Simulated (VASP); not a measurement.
A run of VASP 6.6.1:

POSCAR

```
BeTe
1.0
    0.0000000000      2.8064515486      2.8064515486
    2.8064515486      0.0000000000      2.8064515486
    2.8064515486      2.8064515486      0.0000000000
Te Be
1 1
Direct
    0.7500000000      0.7500000000      0.7500000000
    0.0000000000      0.0000000000      0.0000000000
```

Contents of INCAR.step1:

```
SYSTEM = BeTe
  ALGO = Normal
  EDIFF = 1E-5
  ENCUT = 520
  GGA = PE
  ISIF = 2
  ISMEAR = -1
  LASPH = .TRUE.
  LCHARG = .FALSE.
  LREAL = .FALSE.
  LWAVE = .TRUE.
  NBANDS = 11
  NELM = 80
  PREC = Accurate
  SIGMA = 0.05
```

Contents of INCAR.step2:

```
SYSTEM = BeTe
  ALGO = Normal
  EDIFF = 1E-7
  ENCUT = 520
  GGA = PE
  HFSCREEN = 0.2079
  ISIF = 2
  ISMEAR = -1
  ISTART = 1
  LASPH = .TRUE.
  LCHARG = .FALSE.
  LHFCALC = .TRUE.
  LREAL = .FALSE.
  LWAVE = .FALSE.
  NBANDS = 11
  NELM = 80
  PREC = Accurate
  PRECFOCK = Normal
  SIGMA = 0.05
```

KPOINTS

```
k-points
0
G
  6 6 6
  0 0 0
```

Potentials or basis: VASP PAW PBE potentials, release 64 (Te, Be).

Launch:

```bash
$ cat potpaw_PBE.64/Te/POTCAR potpaw_PBE.64/Be/POTCAR > POTCAR
$ cp INCAR.step1 INCAR
$ mpirun -np 1 vasp_std > vasp.out
$ cp INCAR.step2 INCAR
$ mpirun -np 1 vasp_std > vasp.out
```

Hardware: 1 thread of Intel(R) Xeon(R) Platinum 8275CL CPU @ 3.00GHz (Skylake/Cascade Lake), on a shared host.

Task: Estimate the wall time of this run.

Result: It took 22 min on 1 thread of Intel(R) Xeon(R) Platinum 8275CL CPU @ 3.00GHz (Skylake/Cascade Lake) (shared host), peak memory 0.29 GiB. Counts: k points 16.
